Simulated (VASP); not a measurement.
Input of a VASP 6.6.1 run:

File INCAR:

```
ALGO = Normal ; EDIFF = 1E-6
ENCUT = 520 ; GGA = PE
ISIF = 2 ; ISMEAR = -1
LASPH = T ; LCHARG = T
LELF = T ; LREAL = Auto
LVHAR = T ; LWAVE = F
NBANDS = 88 ; NELM = 100
PREC = Accurate ; SIGMA = 0.05
```

The input KPOINTS:

```
k-points
0
Gamma
  4 4 1
```

The input POSCAR:

```
HW4C4
1.0
    5.7868000000      0.0000000000      0.0000000000
   -2.8934000000      5.0115160000      0.0000000000
    0.0000000000      0.0000000000     17.2472500000
W C H
8 8 2
Direct
    0.0000000000      0.0000000000      0.0579802577
   -0.0009637971     -0.0004818901      0.2262851759
    0.0000000000      0.5000000000      0.0579802577
    0.0033814697      0.5016907060      0.2223835104
    0.5000000000      0.0000000000      0.0579802577
    0.5011721929      0.0015342663      0.2236806447
    0.5000000000      0.5000000000      0.0579802577
    0.5011721693      0.4996378341      0.2236806447
    0.3314534162      0.1657266983      0.1345038774
    0.3401690711      0.1700844615      0.2893035701
    0.3336619004      0.6668309549      0.1350378756
    0.3370862873      0.6685432113      0.2948366261
    0.8341311268      0.1657586247      0.1345541463
    0.8263271365      0.1699374002      0.2923408080
    0.8341311767      0.6683726042      0.1345541463
    0.8263271028      0.6563896035      0.2923408080
    0.8522476089      0.4261237518      0.3210150604
    0.3345665200      0.6672833131      0.3580867095
```

Potentials or basis: VASP PAW PBE potentials, release 64 (W_sv, C, H).

The run is started by

```sh
$ cat potpaw_PBE.64/W_sv/POTCAR potpaw_PBE.64/C/POTCAR potpaw_PBE.64/H/POTCAR > POTCAR
$ mpirun -np 1 vasp_std > vasp.out
```

**Question.** Estimate the band gap on the k mesh.

**Answer.** Zero (bands 73 and 74 overlap by 0.89 eV).

**Question.** What does it give for the largest force?

**Answer.** 0.182 eV/Å.

Forces in eV/Å, atoms in the order of the input:
```
W   -0.051 -0.030  0.016
W   -0.004 -0.002 -0.020
W    0.092  0.053 -0.148
W    0.006  0.004 -0.018
W   -0.007 -0.043 -0.049
W    0.008 -0.017 -0.022
W   -0.040  0.016 -0.049
W   -0.010  0.015 -0.022
C   -0.001 -0.001  0.002
C    0.006  0.004  0.089
C   -0.002 -0.001  0.002
C    0.007  0.004  0.045
C    0.001 -0.001  0.000
C    0.000 -0.005  0.077
C   -0.001  0.002  0.000
C   -0.004  0.003  0.077
H    0.002  0.001  0.006
H   -0.001 -0.001  0.011
```

Caveat: there is no dipole correction, which matters where the two faces differ; spin-orbit coupling is left out, which moves the levels of the heavy elements.

Timing: the PBE single point behind this (18 atoms in its input) took 22 min (wall time) on one MPI rank of Intel Xeon 8259CL. The host was shared, so the time is rough.
